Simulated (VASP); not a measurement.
Crystal: ZnSiP2.

```xyz
8
Lattice="-2.6867 2.6867 5.2300 2.6867 -2.6867 5.2300 2.6867 2.6867 -5.2300" Properties=species:S:1:pos:R:3 pbc="T T T"
Zn    0.0000    2.6867    2.6150
Zn    0.0000    0.0000    0.0000
P     1.3434   -1.2504    3.9225
P     1.3434    3.9371   -1.3075
P     1.2504    1.3434    6.5375
P     1.4363    1.3434    1.3075
Si    2.6867    0.0000    2.6150
Si    0.0000    0.0000    5.2300
```

Base run:

```yaml
Program: VASP 6.6.1
Functional: PBEsol
Potentials_or_basis: VASP PAW PBE potentials, release 64 (Zn, P, Si)
Cutoff: 500 eV
k_mesh: 7 × 7 × 7
Occupations: fermi-dirac, width 0.05 eV
Spin: no spin polarisation
```

Its results: band gap on the k mesh 1.20 eV; pressure -0.6 GPa; largest force 0.145 eV/Å.

Problem. The run is repeated on the same cell with these changes: functional from PBEsol to PBE. What comes out?

Solution. Band gap on the k mesh 1.32 eV; pressure 2.2 GPa; largest force 0.023 eV/Å.

PBE binds less tightly than PBEsol, so the same cell stands under more pressure.

Caveats: the PAW data sets were made with another functional, which shifts forces and pressure a little (at least some runs).

A k mesh can miss the band edges.

Wall times with 8 atoms in the input: PBEsol single point, 97 s; PBE single point, 2.4 min. They ran on one MPI rank of Intel Xeon 6975P-C (Granite Rapids). Launch command: `mpirun -np 1 vasp_std > vasp.out`. Each time covers all that its run computed. The hosts were shared with other jobs, which can slow a run.
